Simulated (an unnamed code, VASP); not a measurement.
# Two plane-wave programs on CsCdCl3

```xyz
5
Lattice="5.1122 0.0000 0.0000 0.0000 5.1122 0.0000 0.0000 0.0000 5.2144" Properties=species:S:1:pos:R:3 pbc="T T T"
Cs    0.0000    0.0000    0.0000
Cd    2.5561    2.5561    2.6072
Cl    0.0000    2.5561    2.6072
Cl    2.5561    0.0000    2.6072
Cl    2.5561    2.5561    0.0000
```

Alike in both runs: task single point; functional LDA; k mesh 6 × 6 × 6; occupations gaussian, width 0.02 eV; no spin polarisation.

|  | VASP | unnamed code |
| --- | --- | --- |
| version | VASP 6.6.1 | unnamed code |
| potentials or method | VASP PAW LDA potentials, release 64 (Cs_sv, Cd, Cl) | scalar-relativistic, plane waves, PAW |
| plane-wave cutoff (eV) | 520 | 420 |
| valence electrons in the cell | 42 | 50 |

|  | VASP | unnamed code | unnamed code less VASP |
| --- | --- | --- | --- |
| gap on the k mesh at the Fermi level (eV) | 1.55 | 1.52 | -0.028 |
| least direct gap on the mesh (eV) | 2.26 | 2.23 | -0.022 |
| pressure (GPa) | -0.5 | -0.8 | -0.26 |
| traceless stress, the component that is largest in VASP (GPa) | -0.65 | -0.61 | +0.033 |

LDA's correlation is that of Perdew and Zunger in VASP and of Perdew and Wang (1992) in the unnamed code. VASP's potentials hold 42 valence electrons a cell and the unnamed code's 50, so a difference there can come from the potentials and not from the codes.

Spin-orbit coupling is off throughout.

Run times:

|  | VASP | unnamed code |
| --- | --- | --- |
| wall time | not given | 20 s |
| run on | 1 core | 1 thread |
| processor | Intel Xeon Platinum 8488C (Sapphire Rapids) | Arm Neoverse V2 |
| launch command | `mpirun -np 1 vasp_std > vasp.out` | `dft run input.yaml --threads 1 --pin off --max-ram 2560MiB --backend cpu --events-out ev --progress --plain --runs-dir out` |

Each run was timed once on a host shared with other jobs, which can slow it. A run may also have computed things that aren't shown. The unnamed code was a development build.
